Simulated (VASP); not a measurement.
# BAs (F-43m) in VASP: single point with LDA

Aim: the single point of BAs with LDA.

Program: VASP 6.6.1. These are calculated values, not measurements. Logs are shortened: lines on timing, memory, paths and dates and some standing lists are left out, and cuts for length are marked.

## 1. The cell of the first run

The structure is cubic, space group F-43m (No. 216). Conventional cell: a = 4.732 Å, b = 4.732 Å, c = 4.732 Å, α = 90.00°, β = 90.00°, γ = 90.00°. Within 2.7 Å of B (site symmetry -43m) lie 4 As at 2.05 Å. Within 2.7 Å of As (site symmetry -43m) lie 4 B at 2.05 Å.

## 2. Single point, LDA

Input file INCAR:

```
  PREC = Accurate
  ENCUT = 500
  EDIFF = 1E-6
  ISMEAR = 0
  SIGMA = 0.05
  LREAL = F
  LASPH = T
  NELM = 120
  ALGO = Normal
  ISIF = 2
  LWAVE = F
  LCHARG = F
  NBANDS = 21
  GGA_COMPAT = F
```

Input file KPOINTS:

```
Automatic mesh
0
Gamma
  9 9 4
```

Input file POSCAR:

```
BAs
1.0
    2.3660495526     -2.3660495526      0.0000000000
    2.3660495526      0.0000000000     -2.3660495526
    4.7320991052      4.7320991052      4.7320991052
B As
3 3
Direct
    1.0000000000      0.0000000000      0.0000000000
    0.3333333333      0.3333333333      0.6666666667
    0.6666666667      0.6666666667      0.3333333333
    0.6666666667      0.6666666667      0.0833333333
    1.0000000000      0.0000000000      0.7500000000
    0.3333333333      0.3333333333      0.4166666667
```

Potentials or basis: VASP PAW LDA potentials, release 64 (B, As).

On the command line:

```
$ cat potpaw_LDA.64/B/POTCAR potpaw_LDA.64/As/POTCAR > POTCAR
$ mpirun -np 1 vasp_std > vasp.out
```

OUTCAR:

```text
PREC = Accurate
   ENCUT = 500
   EDIFF = 1E-6
   ISMEAR = 0
   LREAL = F
   LASPH = T
   NELM = 120
   ISIF = 2

 ion  position               nearest neighbor table
   1  0.000  0.000  0.000-   4 2.05   4 2.05   4 2.05   5 2.05
   2  0.333  0.333  0.667-   5 2.05   5 2.05   5 2.05   6 2.05
   3  0.667  0.667  0.333-   6 2.05   6 2.05   4 2.05   6 2.05
   4  0.667  0.667  0.083-   1 2.05   3 2.05   1 2.05   1 2.05
   5  0.000  0.000  0.750-   2 2.05   1 2.05   2 2.05   2 2.05
   6  0.333  0.333  0.417-   2 2.05   3 2.05   3 2.05   3 2.05

  LATTYP: Found a hexagonal cell.
 ALAT       =     3.3460993665
 C/A-ratio  =     2.4494897428

  Lattice vectors:

 A1 = (  -2.3660495526,   0.0000000000,   2.3660495526)
 A2 = (   2.3660495526,  -2.3660495526,   0.0000000000)
 A3 = (   4.7320991052,   4.7320991052,   4.7320991052)

Analysis of symmetry for initial positions (statically):
=====================================================================
 Subroutine PRICEL returns following result:

  LATTYP: Found a face centered cubic cell.
 ALAT       =     4.7320991050

  Lattice vectors:

 A1 = (  -2.3660495526,  -2.3660495524,   0.0000000002)
 A2 = (  -0.0000000000,  -2.3660495519,   2.3660495533)
 A3 = (  -2.3660495526,   0.0000000000,   2.3660495526)

   3 primitive cells build up your supercell.

 Routine SETGRP: Setting up the symmetry group for a
 hexagonal supercell.

 Subroutine GETGRP returns: Found  6 space group operations
 (whereof  6 operations were pure point group operations)
 out of a pool of 24 trial point group operations.

The static configuration has the point symmetry C_3v.

Analysis of symmetry for dynamics (positions and initial velocities):
=====================================================================
 Subroutine PRICEL returns following result:

  LATTYP: Found a face centered cubic cell.
 ALAT       =     4.7320991050

  Lattice vectors:

 A1 = (  -2.3660495526,  -2.3660495524,   0.0000000002)
 A2 = (  -0.0000000000,  -2.3660495519,   2.3660495533)
 A3 = (  -2.3660495526,   0.0000000000,   2.3660495526)

   3 primitive cells build up your supercell.

 Routine SETGRP: Setting up the symmetry group for a
 hexagonal supercell.
[... 101 lines left out ...]
   LSORBIT =      F    spin-orbit coupling
   LASPH  =      T    aspherical Exc in radial PAW
   ENCUT  =  500.0 eV  36.75 Ry    6.06 a.u.   6.10  6.10 14.94*2*pi/ulx,y,z
   NELM   =    120;   NELMIN=  2; NELMDL= -5     # of ELM steps
   EDIFF  = 0.1E-05   stopping-criterion for ELM
   LREAL  =      F    real-space projection
   EDIFFG = 0.1E-04   stopping-criterion for IOM
   NSW    =      0    number of steps for IOM
   IBRION =     -1    ionic relax: 0-MD 1-quasi-New 2-CG
   NFREE  =      0    steps in history (QN), initial steepest desc. (CG)
   ISIF   =      2    stress and relaxation
   ISYM   =      2    0-nonsym 1-usesym 2-fastsym
   POTIM  = 0.5000    time-step for ionic-motion
   TEBEG  =    0.0;   TEEND  =   0.0 temperature during run
   PSTRESS=    0.0 pullay stress
   NELECT =      24.0000    total number of electrons
   NUPDOWN=      -1.0000    fix difference up-down
   EMIN   =  10.00;   EMAX   =-10.00  energy-range for DOS
   EFERMI =   0.00;   METHOD = LEGACY
   ISMEAR =     0;   SIGMA  =   0.05  broadening in eV -4-tet -1-fermi 0-gaus
   EFERMI_NEDOS =   21; number of points for ismear=-14 and -15
   IALGO  =     38    algorithm
   IMIX   =      4    mixing-type and parameters
     AMIX     =   0.40;   BMIX     =  1.00
     AMIX_MAG =   1.60;   BMIX_MAG =  1.00
  volume/ion in A,a.u.               =      13.25        89.39
  Fermi-wavevector in a.u.,A,eV,Ry     =   1.098342  2.075566 16.413463  1.206356
  Thomas-Fermi vector in A             =   2.234718
   LORBIT       =      0    0 simple, 1 ext, 2 COOP (PROOUT), +10 PAW based schemes
   GGA     = CA    functional components
   LHFCALC =     F    Hartree Fock is set to
   AEXX    =    0.0000 exact exchange contribution
   IVDW    =     0    specifies the selected vdW correction
   LEPSILON=     F    determine dielectric tensor
   LRPA    =     F    only Hartree local field effects (RPA)
 non-spin polarized calculation
 Gauss-broadening in eV      SIGMA  =   0.05
  energy-cutoff  :      500.00
  volume of cell :       79.47
 maximum number of plane-waves:      2046
   NGX = 13   NGY = 13   NGZ = 29

 number of electron      24.0000002 magnetization

 Free energy of the ion-electron system (eV)
  ---------------------------------------------------
  ext. energy  EPLUGINS =         0.00000000
  ---------------------------------------------------
  free energy    TOTEN  =       -38.77674811 eV

  energy without entropy =      -38.77674811  energy(sigma->0) =      -38.77674811

 E-fermi :   6.7490     XC(G=0): -10.9024

 val. band max:        6.4804080400   @ k =   0.0000   0.0000   0.0000
 cond. band min:       7.6949752822   @ k =   0.3333   0.0000   0.2500
 fundamental gap:      1.2145672422
 Fermi energy:         6.7489854177

 k-point     1 :       0.0000    0.0000    0.0000
  band No.  band energies     occupation
      1      -9.1560      2.00000
      2      -7.3926      2.00000
      3      -7.3926      2.00000
      4      -0.3751      2.00000
      5      -0.3751      2.00000
      6       4.9259      2.00000
[... 565 lines left out ...]
     20      12.8222      0.00000
     21      13.2769      0.00000

 [... further k-points ...]

------------------------ aborting loop because EDIFF is reached ----------------------------------------

  FORCE on cell =-STRESS in cart. coord.  units (eV):
  Direction    XX          YY          ZZ          XY          YZ          ZX
  --------------------------------------------------------------------------------------
  -------------------------------------------------------------------------------------
  Total        0.4825338      0.4825338      0.4825338     -0.0039573     -0.0039573     -0.0039573
  in kB        9.7278200      9.7278200      9.7278200     -0.0797795     -0.0797795     -0.0797795
  external PRESSURE =       9.7278200 kB  Pullay stress =       0.0000000 kB

 VOLUME and BASIS-vectors are now :
 -----------------------------------------------------------------------------
  energy-cutoff  :      500.00
  volume of cell :       79.47
      direct lattice vectors                 reciprocal lattice vectors
     2.366049553 -2.366049553  0.000000000     0.140881806 -0.281763611  0.140881806
     2.366049553  0.000000000 -2.366049553     0.140881806  0.140881806 -0.281763611
     4.732099105  4.732099105  4.732099105     0.070440903  0.070440903  0.070440903

 POSITION                                       TOTAL-FORCE (eV/Angst)
 -----------------------------------------------------------------------------------
      0.00000      0.00000      0.00000         0.000350      0.000350      0.000350
      4.73210      2.36605      2.36605         0.000350      0.000350      0.000350
      4.73210     -0.00000     -0.00000         0.000350      0.000350      0.000350
      3.54907     -1.18302     -1.18302        -0.000350     -0.000350     -0.000350
      3.54907      3.54907      3.54907        -0.000350     -0.000350     -0.000350
      3.54907      1.18302      1.18302        -0.000350     -0.000350     -0.000350
 -----------------------------------------------------------------------------------
    total drift:                                0.000058      0.000058      0.000058

  FREE ENERGIE OF THE ION-ELECTRON SYSTEM (eV)
  ---------------------------------------------------
  free  energy   TOTEN  =       -38.7767481100 eV

  energy  without entropy=      -38.7767481100  energy(sigma->0) =      -38.77674811
```

OSZICAR:

```text
N       E                     dE             d eps       ncg     rms          rms(c)
DAV:   1     0.613299081082E+02    0.61330E+02   -0.10279E+04  1806   0.975E+02
DAV:   2    -0.362811798392E+02   -0.97611E+02   -0.92702E+02  2331   0.166E+02
DAV:   3    -0.410936535821E+02   -0.48125E+01   -0.47824E+01  2319   0.360E+01
DAV:   4    -0.411292385302E+02   -0.35585E-01   -0.35532E-01  2472   0.322E+00
DAV:   5    -0.411294580165E+02   -0.21949E-03   -0.21947E-03  2363   0.245E-01    0.905E+00
DAV:   6    -0.390719372447E+02    0.20575E+01   -0.35378E+00  2113   0.854E+00    0.436E+00
DAV:   7    -0.388151639851E+02    0.25677E+00   -0.68214E-01  2465   0.377E+00    0.143E+00
DAV:   8    -0.387775500443E+02    0.37614E-01   -0.51900E-02  2213   0.117E+00    0.292E-01
DAV:   9    -0.387767292781E+02    0.82077E-03   -0.43519E-03  2306   0.341E-01    0.772E-02
DAV:  10    -0.387767473710E+02   -0.18093E-04   -0.42555E-04  2255   0.889E-02    0.296E-02
DAV:  11    -0.387767487779E+02   -0.14069E-05   -0.15090E-05  2239   0.244E-02    0.205E-02
DAV:  12    -0.387767481100E+02    0.66791E-06   -0.43168E-06  2157   0.874E-03
   1 F= -.38776748E+02 E0= -.38776748E+02  d E =-.768923E-16
```

Wall time 40 s (1 thread of AMD EPYC 7R13 (Zen 3), shared host); peak memory 0.16 GiB.

Results:

| Property | Result |
| --- | --- |
| Free energy | -38.7767 eV |
| Pressure | 1.0 GPa |
| Band gap on the k mesh | 1.21 eV |

Levels at points of the mesh, in eV from the valence-band top:
| k point | band 8 | band 9 | band 10 | band 11 | band 12 | band 13 | band 14 | band 15 | band 16 | band 17 |
| --- | --- | --- | --- | --- | --- | --- | --- | --- | --- | --- |
| (0.00, 0.00, 0.00) | -1.55 | -1.55 | 0.00 | 0.00 | 0.00 | 3.02 | 3.02 | 3.29 | 3.29 | 3.29 |
| (0.00, 0.00, 0.50) | -1.87 | -0.70 | -0.70 | -0.70 | -0.70 | 2.86 | 3.40 | 3.40 | 4.19 | 4.19 |

A k mesh can miss the band edges.
